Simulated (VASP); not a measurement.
# Zn4WS2 (an interface model) in VASP: single point with PBEsol+D4

Aim: the single point of Zn4WS2 (an interface model) with PBEsol+D4.

Program: VASP 6.6.1. These are calculated values, not measurements. Logs are shortened: lines on timing, memory, paths and dates and some standing lists are left out, and cuts for length are marked.

## (1) The cell of the first run

The cell holds layers of an interface, 21 atoms: a = 5.423 Å, b = 5.423 Å, c = 24.800 Å, α = 90.00°, β = 90.00°, γ = 120.00°.

## (2) Single point, PBEsol+D4

Input file INCAR:

```
ALGO = Normal
DIPOL = 0.5 0.5 0.496
EDIFF = 1E-6
ENCUT = 400
GGA = PS
GGA_COMPAT = False
IDIPOL = 3
ISIF = 2
ISMEAR = 1
IVDW = 13
LASPH = True
LCHARG = True
LDIPOL = True
LELF = True
LREAL = False
LVACPOTAV = True
LVHAR = True
LWAVE = False
NBANDS = 127
NELM = 120
NELMDL = -8
PREC = Accurate
SIGMA = 0.1
```

Input file KPOINTS:

```
k-points
0
Gamma
  6 6 1
```

Input file POSCAR:

```
Zn4WS2
1.0
    0.0000000285      5.4225970020      0.0000000000
   -4.6961067724     -2.7112984763      0.0000000000
    0.0000000000      0.0000000000     24.8000028453
Zn S W
12 6 3
Direct
    0.1666666667      0.3333333333      0.2822580321
    0.1666666667      0.8333333333      0.2822580321
    0.6666666667      0.3333333333      0.2822580321
    0.6666666667      0.8333333333      0.2822580321
    0.3334294798      0.6664235969      0.3768705726
    0.3333333333      0.1666666667      0.3764583407
    0.8335764031      0.6670058829      0.3768705726
    0.8329941171      0.1665705202      0.3768705726
    0.1669754979      0.3335120200      0.4704811214
    0.1664879800      0.8334634779      0.4704811214
    0.6665365221      0.3330245021      0.4704811214
    0.6666666667      0.8333333333      0.4737092842
    0.3333333333      0.1666666667      0.5923218912
    0.0000000000      0.5000000000      0.5923027578
    0.6666666667      0.8333333333      0.5922353197
    0.3333333333      0.1666666667      0.7193933580
    0.0000000000      0.5000000000      0.7193815669
    0.6666666667      0.8333333333      0.7193366268
    0.6666570134      0.4999697653      0.6559842803
    0.3333127519      0.8333429866      0.6559842803
    0.0000302347      0.1666872481      0.6559842803
```

Potentials or basis: VASP PAW PBE potentials, release 64 (Zn, S, W_sv).

On the command line:

```
> cat potpaw_PBE.64/Zn/POTCAR potpaw_PBE.64/S/POTCAR potpaw_PBE.64/W_sv/POTCAR > POTCAR
> mpirun -np 1 vasp_std > vasp.out
```

OUTCAR:

```text
EDIFF = 1E-6
   ENCUT = 400
   GGA = PS
   ISIF = 2
   ISMEAR = 1
   IVDW = 13
   LASPH = True
   LREAL = False
   NELM = 120
   NELMDL = -8
   PREC = Accurate

 ion  position               nearest neighbor table
   1  0.167  0.333  0.282-   2 2.71   2 2.71   4 2.71   4 2.71   3 2.71   3 2.71   6 2.81   5 2.82
                             8 2.82
   2  0.167  0.833  0.282-   1 2.71   1 2.71   3 2.71   3 2.71   4 2.71   4 2.71   6 2.81   7 2.82
                             5 2.82
   3  0.667  0.333  0.282-   4 2.71   4 2.71   2 2.71   2 2.71   1 2.71   1 2.71   6 2.81   8 2.82
                             7 2.82
   4  0.667  0.833  0.282-   3 2.71   3 2.71   1 2.71   1 2.71   2 2.71   2 2.71   7 2.82   8 2.82
                             5 2.82
   5  0.333  0.666  0.377-   6 2.71   8 2.71   7 2.71   8 2.71   7 2.71   6 2.71   9 2.80  10 2.80
                             1 2.82   4 2.82   2 2.82  12 2.87
   6  0.333  0.167  0.376-   5 2.71   7 2.71   8 2.71   8 2.71   7 2.71   5 2.71   9 2.81  10 2.81
                            11 2.81   1 2.81   2 2.81   3 2.81
   7  0.834  0.667  0.377-   6 2.71   8 2.71   5 2.71   8 2.71   5 2.71   6 2.71  10 2.80  11 2.80
                             2 2.82   4 2.82   3 2.82  12 2.87
   8  0.833  0.167  0.377-   6 2.71   7 2.71   5 2.71   7 2.71   5 2.71   6 2.71  11 2.80   9 2.80
                             3 2.82   4 2.82   1 2.82  12 2.87
   9  0.167  0.334  0.470-  10 2.71  11 2.71  12 2.71  10 2.71  11 2.71  12 2.71   5 2.80   8 2.80
[... 5 lines left out ...]
  12  0.667  0.833  0.474-  10 2.71   9 2.71  11 2.71  11 2.71   9 2.71  10 2.71   7 2.87   8 2.87
                             5 2.87
  13  0.333  0.167  0.592-  21 2.40  19 2.40  20 2.40
  14  0.000  0.500  0.592-  21 2.40  20 2.40  19 2.40
  15  0.667  0.833  0.592-  19 2.40  21 2.40  20 2.40
  16  0.333  0.167  0.719-  21 2.40  19 2.40  20 2.40
  17  0.000  0.500  0.719-  21 2.40  20 2.40  19 2.40
  18  0.667  0.833  0.719-  19 2.40  21 2.40  20 2.40
  19  0.667  0.500  0.656-  18 2.40  17 2.40  16 2.40  13 2.40  14 2.40  15 2.40  20 3.13  21 3.13
                            21 3.13  20 3.13  21 3.13  20 3.13
  20  0.333  0.833  0.656-  18 2.40  17 2.40  16 2.40  13 2.40  14 2.40  15 2.40  19 3.13  21 3.13
                            21 3.13  19 3.13  19 3.13  21 3.13
  21  0.000  0.167  0.656-  18 2.40  17 2.40  16 2.40  13 2.40  14 2.40  15 2.40  20 3.13  19 3.13
                            20 3.13  19 3.13  19 3.13  20 3.13

  LATTYP: Found a hexagonal cell.
 ALAT       =     5.4225970020
 C/A-ratio  =     4.5734549029

  Lattice vectors:

 A1 = (   0.0000000285,   5.4225970020,   0.0000000000)
 A2 = (  -4.6961067724,  -2.7112984763,   0.0000000000)
 A3 = (   0.0000000000,   0.0000000000,  24.8000028453)

Analysis of symmetry for initial positions (statically):
=====================================================================
 Subroutine PRICEL returns:
 Original cell was already a primitive cell.
[... 162 lines left out ...]
   IALGO  =     38    algorithm
   IMIX   =      4    mixing-type and parameters
     AMIX     =   0.40;   BMIX     =  1.00
     AMIX_MAG =   1.60;   BMIX_MAG =  1.00
  volume/ion in A,a.u.               =      30.07       202.94
  Fermi-wavevector in a.u.,A,eV,Ry     =   1.155385  2.183362 18.162622  1.334915
  Thomas-Fermi vector in A             =   2.292014
   LORBIT       =      0    0 simple, 1 ext, 2 COOP (PROOUT), +10 PAW based schemes
   GGA     = PS    functional components
   LHFCALC =     F    Hartree Fock is set to
   AEXX    =    0.0000 exact exchange contribution
   IVDW    =    13    specifies the selected vdW correction
   LEPSILON=     F    determine dielectric tensor
   LRPA    =     F    only Hartree local field effects (RPA)
 non-spin polarized calculation
 Methfessel and Paxton  Order N= 1 SIGMA  =   0.10
  energy-cutoff  :      400.00
  volume of cell :      631.53
 maximum number of plane-waves:     11511
   NGX = 17   NGY = 17   NGZ = 81

 dipolmoment           0.000000      0.000000     -0.003246 electrons x Angstroem

 number of electron     221.9999768 magnetization

 dipolmoment           0.000000      0.000000      0.018931 electrons x Angstroem

 Free energy of the ion-electron system (eV)
  ---------------------------------------------------
  ext. energy  EPLUGINS =         0.00000000
  ---------------------------------------------------
  free energy    TOTEN  =       -92.64612731 eV

  energy without entropy =      -92.64587132  energy(sigma->0) =      -92.64604198

 E-fermi :   0.7780     XC(G=0):  -6.8277

 val. band max:        0.6917007125   @ k =   0.3333   0.3333   0.0000
 cond. band min:       0.7941448982   @ k =   0.3333  -0.0000   0.0000
 fundamental gap:      0.1024441856
 Fermi energy:         0.7780453017

 k-point     1 :       0.0000    0.0000    0.0000
  band No.  band energies     occupation
      1     -74.2467      2.00000
      2     -74.2226      2.00000
      3     -74.2226      2.00000
      4     -38.6182      2.00000
      5     -38.6171      2.00000
      6     -38.5792      2.00000
[... 997 lines left out ...]
    122       2.8108      0.00000
    123       2.9492      0.00000
 [bands above 123 left out]

------------------------ aborting loop because EDIFF is reached ----------------------------------------

  DFT-D4 for vdW energy calculation

  Edisp (eV):   -3.75392

  FORCE on cell =-STRESS in cart. coord.  units (eV):
  Direction    XX          YY          ZZ          XY          YZ          ZX
  --------------------------------------------------------------------------------------
  -------------------------------------------------------------------------------------
  Total     -16.31381   -16.31381    -2.44717     0.00000     0.00000    -0.00000
  in kB     -41.38748   -41.38748    -6.20837     0.00000     0.00000    -0.00000
  external pressure =      -29.66 kB  Pullay stress =        0.00 kB

 VOLUME and BASIS-vectors are now :
 -----------------------------------------------------------------------------
  energy-cutoff  :      400.00
  volume of cell :      631.53
      direct lattice vectors                 reciprocal lattice vectors
     0.000000029  5.422597002  0.000000000    -0.106471173  0.184413484  0.000000000
    -4.696106772 -2.711298476  0.000000000    -0.212942348  0.000000001  0.000000000
     0.000000000  0.000000000 24.800002845     0.000000000  0.000000000  0.040322576

 POSITION                                       TOTAL-FORCE (eV/Angst)
 -----------------------------------------------------------------------------------
     -1.56537      0.00000      7.00000        -0.001951     -0.007335      0.040426
     -3.91342     -1.35565      7.00000         0.007328      0.001978      0.040426
     -1.56537      2.71130      7.00000        -0.005377      0.005357      0.040426
     -3.91342      1.35565      7.00000        -0.000000      0.000000     -0.003058
     -3.12960      0.00118      9.34639         0.004487      0.001620     -0.006608
     -0.78268      1.35565      9.33617        -0.000000      0.000000      0.005597
[... 13 lines left out ...]
     -3.91347     -0.45202     16.26841         0.000125     -0.009016     -0.046804
     -0.78278     -0.45177     16.26841        -0.007871      0.004400     -0.046804
 -----------------------------------------------------------------------------------
    total drift:                                0.000005     -0.000003     -0.017313

  FREE ENERGIE OF THE ION-ELECTRON SYSTEM (eV)
  ---------------------------------------------------
  free  energy   TOTEN  =       -96.4000495165 eV

  energy  without entropy=      -96.3997935244  energy(sigma->0) =      -96.39996419

 vacuum level on the upper side and lower side of the slab         5.363         5.230
```

OSZICAR:

```text
N       E                     dE             d eps       ncg     rms          rms(c)
DAV:   1     0.203641301843E+04    0.20364E+04   -0.94128E+04  2160   0.166E+03
DAV:   2     0.202767877510E+03   -0.18336E+04   -0.17847E+04  2072   0.461E+02
[... 19 lines left out ...]
DAV:  22    -0.926464066534E+02   -0.26463E-03   -0.63961E-04  2232   0.141E-01    0.169E-01
DAV:  23    -0.926462904648E+02    0.11619E-03   -0.13116E-04  2416   0.149E-01    0.137E-01
DAV:  24    -0.926460462240E+02    0.24424E-03   -0.69760E-04  2952   0.257E-01    0.875E-02
DAV:  25    -0.926461142200E+02   -0.67996E-04   -0.30257E-04  2448   0.842E-02    0.624E-02
DAV:  26    -0.926461272481E+02   -0.13028E-04   -0.94145E-05  2200   0.302E-02    0.655E-02
DAV:  27    -0.926461273127E+02   -0.64512E-07   -0.43989E-06  2112   0.802E-03
   1 F= -.96400050E+02 E0= -.96399964E+02  d E =-.255992E-03
```

Wall time 41 min (1 thread of Intel Xeon 8259CL, shared host); peak memory 0.66 GiB.

What came out:

| Property | Result |
| --- | --- |
| Free energy | -96.4000 eV |
| Largest force | 0.076 eV/Å |
| Band gap on the k mesh | zero (bands 111 and 112 overlap by 1.09 eV) |
| Dispersion energy per atom | -0.179 eV |

Forces on the atoms (eV/Å):
```
Zn  -0.002 -0.007  0.040
Zn   0.007  0.002  0.040
Zn  -0.005  0.005  0.040
Zn   0.000  0.000 -0.003
Zn   0.004  0.002 -0.007
Zn   0.000  0.000  0.006
Zn  -0.004  0.003 -0.007
Zn  -0.001 -0.005 -0.007
Zn   0.000  0.007 -0.048
Zn  -0.006 -0.004 -0.048
Zn   0.006 -0.003 -0.048
Zn   0.000  0.000  0.076
S    0.000  0.000  0.036
S    0.000  0.000  0.035
S    0.000  0.000  0.048
S    0.000  0.000 -0.006
S    0.000  0.000 -0.006
S    0.000  0.000 -0.004
W    0.008  0.005 -0.047
W    0.000 -0.009 -0.047
W   -0.008  0.004 -0.047
```

Levels at points of the mesh, in eV from the Fermi level:
```csv
k point,band 107,band 108,band 109,band 110,band 111,band 112,band 113,band 114,band 115,band 116
"(0.00, 0.00, 0.00)",-1.39,-1.39,-1.30,-1.14,-1.14,-0.73,0.25,0.25,0.33,0.88
"(0.50, 0.00, 0.00)",-2.06,-2.05,-2.02,0.02,0.16,0.16,0.25,1.08,1.10,1.77
```

Caveat: the PAW data sets were made with another functional, which shifts forces and pressure a little; spin-orbit coupling is left out, which moves the levels of the heavy elements.

The gap in the log of VASP goes by the Fermi energy; the results here count the filled bands.